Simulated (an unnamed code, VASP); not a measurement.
**Yb3BeAg: VASP beside the unnamed code**

File INCAR:

```
PREC = Accurate ; ENCUT = 520
EDIFF = 1E-6 ; ISMEAR = 0
SIGMA = 0.1 ; LREAL = False
LASPH = True ; NELM = 80
ALGO = Normal ; ISIF = 2
LWAVE = False ; LCHARG = False
GGA = PE ; NBANDS = 50
```

The input KPOINTS:

```
regular mesh
0
Gamma
  4 4 4
```

The input POSCAR:

```
Yb3BeAg
1.0
    4.8538905800      0.0000000000      0.0000000000
    0.0000000000      4.8538905800      0.0000000000
    0.0000000000      0.0000000000      4.8538905800
Yb Be Ag
3 1 1
Direct
    0.0000000000      0.5000000000      0.5000000000
    0.5000000000      0.0000000000      0.5000000000
    0.5000000000      0.5000000000      0.0000000000
    0.0000000000      0.0000000000      0.0000000000
    0.5000000000      0.5000000000      0.5000000000
```

Input for the unnamed code:

```yaml
crystal:
  lattice:
    - [4.85389058, 0.0, 0.0]
    - [0.0, 4.85389058, 0.0]
    - [0.0, 0.0, 4.85389058]
  atoms:
    - { symbol: Yb, position: [0.0, 0.5, 0.5] }
    - { symbol: Yb, position: [0.5, 0.0, 0.5] }
    - { symbol: Yb, position: [0.5, 0.5, 0.0] }
    - { symbol: Be, position: [0.0, 0.0, 0.0] }
    - { symbol: Ag, position: [0.5, 0.5, 0.5] }
basis:
  ecutwfc: 420
kpoints:
  mp_grid: { grid: [4, 4, 4] }
hamiltonian:
  xc: pbe
scf:
  occupations: { method: gaussian, width: 0.1 }
  lower_state_search: "off"
output:
  forces: true
  stress: true
  eigenvalues: true
```

Alike in both runs: task single point; functional PBE; k mesh 4 × 4 × 4; occupations gaussian, width 0.1 eV; no spin polarisation.

|  | VASP | unnamed code |
| --- | --- | --- |
| version | VASP 6.6.1 | unnamed code |
| potentials or method | VASP PAW PBE potentials, release 64 (Yb, Be, Ag) | scalar-relativistic, plane waves, PAW |
| plane-wave cutoff (eV) | 520 | 420 |
| valence electrons in the cell | 85 | 93 |

```csv
,VASP,unnamed code,unnamed code less VASP
gap on the k mesh at the Fermi level (eV),none,none,-
pressure (GPa),27.8,27.5,-0.27
```

A gap of «none» marks a metal or a gap that the smearing closes. VASP's potentials hold 85 valence electrons a cell and the unnamed code's 93, so a difference there can come from the potentials and not from the codes.

Neither program's run includes spin-orbit coupling.

How long it took:

- unnamed code: 4.3 s of wall time on 1 thread of an Arm Neoverse V2, started by `dft run input.yaml --threads 1 --pin off --max-ram 2048MiB --backend cpu --events-out ev --progress --plain --runs-dir out`.

Each run was timed once on a host shared with other jobs, which can slow it. A time includes anything else that the run computed. The unnamed code was a development build. These times show the scale of the cost.
